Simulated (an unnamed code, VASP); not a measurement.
## One calculation of Be7Te, two programs

```
Be Te
1.0
     3.88253    0.00000    0.00000
    -1.94126    3.36237    0.00000
     0.00000    0.00000   14.24608
Be Te
14 2
Direct
  0.00442 0.33902 0.19015
  0.33333 0.66667 0.32310
  0.66098 0.66540 0.19015
  0.33460 0.99558 0.19015
  0.66540 0.00442 0.80985
  0.66667 0.33333 0.67690
  0.99558 0.66098 0.80985
  0.33902 0.33460 0.80985
  0.33376 0.00048 0.93709
  0.00048 0.66672 0.06291
  0.33328 0.33376 0.06291
  0.99952 0.33328 0.93709
  0.66624 0.99952 0.06291
  0.66672 0.66624 0.93709
  0.00000 0.00000 0.60972
  0.00000 0.00000 0.39028
```

Alike in both runs: functional PBE; k mesh 12 × 12 × 4; occupations gaussian, width 0.1 eV; no spin polarisation.

The unnamed code relaxed the structure, and its values are those at the end. VASP's run is a single point on that final structure, the one shown.

|  | VASP | unnamed code |
| --- | --- | --- |
| version | VASP 6.6.1 | unnamed code |
| potentials or method | VASP PAW PBE potentials, release 64 (Be, Te) | scalar-relativistic, plane waves, PAW |
| plane-wave cutoff (eV) | 520 | 420 |
| valence electrons in the cell | 40 | 60 |

VASP gave:

| Property | Result |
| --- | --- |
| gap on the k mesh at the Fermi level (eV) | none |
| pressure (GPa) | 0.1 |
| rms of the force components (eV/Å) | 0.006 |

Task: Which values does the unnamed code return?

Result: gap on the k mesh at the Fermi level (eV): none; pressure (GPa): 0.0; rms of the force components (eV/Å): 0.000.

A gap of «none» marks a metal or a gap that the smearing closes. The functional is the same, so the differences come from potentials, cutoffs and numerics. VASP's potentials hold 40 valence electrons a cell and the unnamed code's 60, so a difference there can come from the potentials and not from the codes.

Neither program's run includes spin-orbit coupling.

Time and hardware:

|  | unnamed code | VASP |
| --- | --- | --- |
| wall time | 112 s | not given |
| run on | 3 threads | 1 core |
| processor | Intel Xeon at 2.7 GHz | Intel Xeon 8259CL |
| launch command | `dft run input.yaml --threads 3 --pin off --max-ram 7680MiB --backend cpu --events-out ev --progress --plain --runs-dir out` | `mpirun -np 1 vasp_std > vasp.out` |

Each time is that of a single run on a shared host, so it is rough. The unnamed code's time covers its whole relaxation, of 5 steps. The unnamed code was a development build. These times show the scale of the cost.
